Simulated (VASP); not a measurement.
Write the native input for VASP 6.6.1 that does the following.

| Property | Result |
| --- | --- |
| Task | single point |
| Functional | PBE |
| Dispersion | D3(BJ) |
| Potentials or basis | VASP PAW PBE potentials, release 64 (Al, As) |
| Cutoff | 400 eV |
| k mesh | 9 × 9 × 1 |
| Occupations | gaussian, width 0.05 eV |
| Spin | no spin polarisation |
| Dipole correction | yes |
| Further INCAR settings | ALGO = Normal; EDIFF = 1e-06; NBANDS = 16; NELMDL = -8 |

The structure of AlAs lies in POSCAR:

```
AlAs
1.0
    4.0381638196      0.0000000000      0.0000000000
   -2.0190819098      3.4971524524      0.0000000000
    0.0000000000      0.0000000000     18.4172774201
Al As
2 2
Direct
    0.3333333333      0.6666666667      0.2692384220
    0.0000000000      1.4444444444      0.5096995178
    0.6666666667      0.3333333333      0.2443357885
    0.3333333333      1.1111111111      0.4847968843
```

This cell differs from its parent crystal: layers slid over each other.

The input as run:

INCAR

```
SYSTEM = AlAs
PREC     = Accurate       ! precision mode
ENCUT    = 400            ! plane-wave cutoff, eV
EDIFF    = 1E-6           ! SCF threshold, eV
ISMEAR   = 0              ! smearing method
SIGMA    = 0.05           ! smearing width, eV
LREAL    = .FALSE.        ! projectors in reciprocal space
LASPH    = .TRUE.         ! aspherical terms in the spheres
NELM     = 120            ! most SCF steps
ALGO     = Normal         ! electronic algorithm
ISIF     = 2              ! what is computed and relaxed
LWAVE    = .FALSE.        ! write WAVECAR
LCHARG   = .FALSE.        ! write CHGCAR
LDIPOL   = .TRUE.       
IDIPOL   = 3            
DIPOL    = 0.5 0.5 0.377
GGA      = PE             ! functional
IVDW     = 12             ! dispersion correction
NBANDS   = 16             ! bands
GGA_COMPAT= .FALSE.      
NELMDL   = -8
```

KPOINTS

```
Automatic mesh
0
G
  9 9 1
  0 0 0
```

Potentials or basis: VASP PAW PBE potentials, release 64 (Al, As).

Launch:

```bash
$ cat potpaw_PBE.64/Al/POTCAR potpaw_PBE.64/As/POTCAR > POTCAR
$ mpirun -np 1 vasp_std > vasp.out
```

It gave:

```yaml
Largest_force: 0.094 eV/Å
Band_gap_on_the_k_mesh: 0.99 eV (least direct gap 1.24 eV)
Dispersion_energy_per_atom: -0.172 eV
```

Caveat: the cell differs from its parent crystal (layers slid over each other).

Run time: 5 min on 1 thread of Intel Xeon 8481C, with other jobs on the host, peak memory 0.35 GiB.
